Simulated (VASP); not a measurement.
Here is a VASP 6.6.1 calculation.

The input INCAR:

```
SYSTEM = Pt
PREC     = Accurate       ! precision mode
ENCUT    = 500            ! plane-wave cutoff, eV
EDIFF    = 1E-7           ! SCF threshold, eV
ISMEAR   = -1             ! smearing method
SIGMA    = 0.15           ! smearing width, eV
LREAL    = .FALSE.        ! projectors in reciprocal space
LASPH    = .TRUE.         ! aspherical terms in the spheres
NELM     = 120            ! most SCF steps
ALGO     = Normal         ! electronic algorithm
ISIF     = 3              ! what is computed and relaxed
LWAVE    = .FALSE.        ! write WAVECAR
LCHARG   = .FALSE.        ! write CHGCAR
GGA      = PE             ! functional
IBRION   = 2              ! ionic algorithm
NSW      = 80             ! ionic steps
EDIFFG   = -0.001         ! ionic threshold
GGA_COMPAT= .FALSE.      
NELMIN   = 4
```

File KPOINTS:

```
regular mesh
0
G
  18 18 18
  0 0 0
```

Contents of POSCAR:

```
Pt
1.0
    0.0000000000      1.9850570445      1.9850570445
    1.9850570445      0.0000000000      1.9850570445
    1.9850570445      1.9850570445      0.0000000000
Pt
1
Direct
    0.0000000000      0.0000000000      0.0000000000
```

Potentials or basis: VASP PAW PBE potentials, release 64 (Pt).

Launch:

```bash
$ cat potpaw_PBE.64/Pt/POTCAR > POTCAR
$ mpirun -np 1 vasp_std > vasp.out
```

(1) What does it give for the relaxed volume?

(2) Predict the band gap on the k mesh.

(3) Estimate the relaxed cell.

Results:

(1) 15.66 Å³/atom.

(2) zero (bands 5 and 6 overlap by 2.09 eV).

(3) a = 2.808 Å, b = 2.808 Å, c = 2.808 Å, α = 60.00°, β = 60.00°, γ = 60.00°.

Caveat: spin-orbit coupling is left out, which moves the levels of the heavy elements.

Cost: the PBE cell relaxation behind this took 69 s (wall time) on one MPI rank of Intel Xeon 8481C. The host was shared with other jobs, which can slow a run.
